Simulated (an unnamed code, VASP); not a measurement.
SnO2 in VASP and in the unnamed code

The input INCAR:

```
SYSTEM = SnO2
  PREC = Accurate
  ENCUT = 520
  EDIFF = 1E-7
  ISMEAR = 0
  SIGMA = 0.05
  LREAL = .False.
  LASPH = .True.
  NELM = 80
  ALGO = Normal
  ISIF = 2
  LWAVE = .False.
  LCHARG = .True.
  GGA = PE
  LELF = .True.
  LVHAR = .True.
  NBANDS = 64
```

The input KPOINTS:

```
Automatic mesh
0
Gamma
  6 6 6
  0 0 0
```

POSCAR

```
SnO2
1.0
    0.0000000000      4.5220682583      4.5220682583
    4.5220682583      0.0000000000      4.5220682583
    4.5220682583      4.5220682583      0.0000000000
Sn O
4 8
Direct
    0.1643625195      0.1250000000      0.5856374805
    0.6250000000      0.1250000000      0.1250000000
    0.1250000000      0.6250000000      0.1250000000
    0.1250000000      0.1250000000      0.1250000000
    0.8910551956      0.8910551956      0.8910551956
    0.8910551956      0.3268344131      0.8910551956
    0.8910551956      0.8910551956      0.3268344131
    0.3268344131      0.8910551956      0.8910551956
    0.9231655869      0.3589448044      0.3589448044
    0.3589448044      0.3589448044      0.9231655869
    0.3589448044      0.9231655869      0.3589448044
    0.3589448044      0.3589448044      0.3589448044
```

Input for the unnamed code:

```yaml
crystal:
  lattice:
    - [0.0, 4.5220682583, 4.5220682583]
    - [4.5220682583, 0.0, 4.5220682583]
    - [4.5220682583, 4.5220682583, 0.0]
  atoms:
    - { symbol: Sn, position: [0.1643625195, 0.125, 0.5856374805] }
    - { symbol: Sn, position: [0.625, 0.125, 0.125] }
    - { symbol: Sn, position: [0.125, 0.625, 0.125] }
    - { symbol: Sn, position: [0.125, 0.125, 0.125] }
    - { symbol: O, position: [0.8910551956, 0.8910551956, 0.8910551956] }
    - { symbol: O, position: [0.8910551956, 0.3268344131, 0.8910551956] }
    - { symbol: O, position: [0.8910551956, 0.8910551956, 0.3268344131] }
    - { symbol: O, position: [0.3268344131, 0.8910551956, 0.8910551956] }
    - { symbol: O, position: [0.9231655869, 0.3589448044, 0.3589448044] }
    - { symbol: O, position: [0.3589448044, 0.3589448044, 0.9231655869] }
    - { symbol: O, position: [0.3589448044, 0.9231655869, 0.3589448044] }
    - { symbol: O, position: [0.3589448044, 0.3589448044, 0.3589448044] }
basis:
  ecutwfc: 420
kpoints:
  mp_grid: { grid: [6, 6, 6] }
hamiltonian:
  xc: pbe
  pseudopotentials: { kind: paw, paw: { folder: soft_1 } }
scf:
  occupations: { method: gaussian, width: 0.05 }
output:
  forces: true
  stress: true
  eigenvalues: true
```

Alike in both runs: task single point; functional PBE; k mesh 6 × 6 × 6; occupations gaussian, width 0.05 eV; no spin polarisation.

```csv
,VASP,unnamed code
version,VASP 6.6.1,unnamed code
potentials or method,"VASP PAW PBE potentials, release 64 (Sn_d, O)","scalar-relativistic, plane waves, PAW"
plane-wave cutoff (eV),520,420
valence electrons in the cell,104,104
```

The unnamed code gave:

```
gap on the k mesh at the Fermi level (eV)                     : 1.33
least direct gap on the mesh (eV)                             : 1.33
pressure (GPa)                                                : 1.9
traceless stress, the component that is largest in VASP (GPa) : -1.95
rms of the force components (eV/Å)                            : 1.423
```

Q: Which values does VASP return?

A: gap on the k mesh at the Fermi level (eV): 1.30; least direct gap on the mesh (eV): 1.30; pressure (GPa): 2.5; traceless stress, the component that is largest in VASP (GPa): -1.95; rms of the force components (eV/Å): 1.444.

Atom by atom the forces differ by 0.036 eV/Å (rms over components). With one functional, cell and mesh, what is left measures potentials, basis and numerics.

Run times:

|  | VASP | unnamed code |
| --- | --- | --- |
| wall time | not given | 37 s |
| run on | 1 core | 4 threads |
| processor | virtual AMD Turin | Arm Neoverse N1 |
| launch command | `mpirun -np 1 vasp_std > vasp.out` | `dft run input.yaml --threads 4 --pin off --max-ram 8192MiB --backend cpu --events-out ev --progress --plain --runs-dir out` |

Each run was timed once on a host shared with other jobs, which can slow it. A time includes anything else that the run computed. The unnamed code was a development build. These times show the scale of the cost.
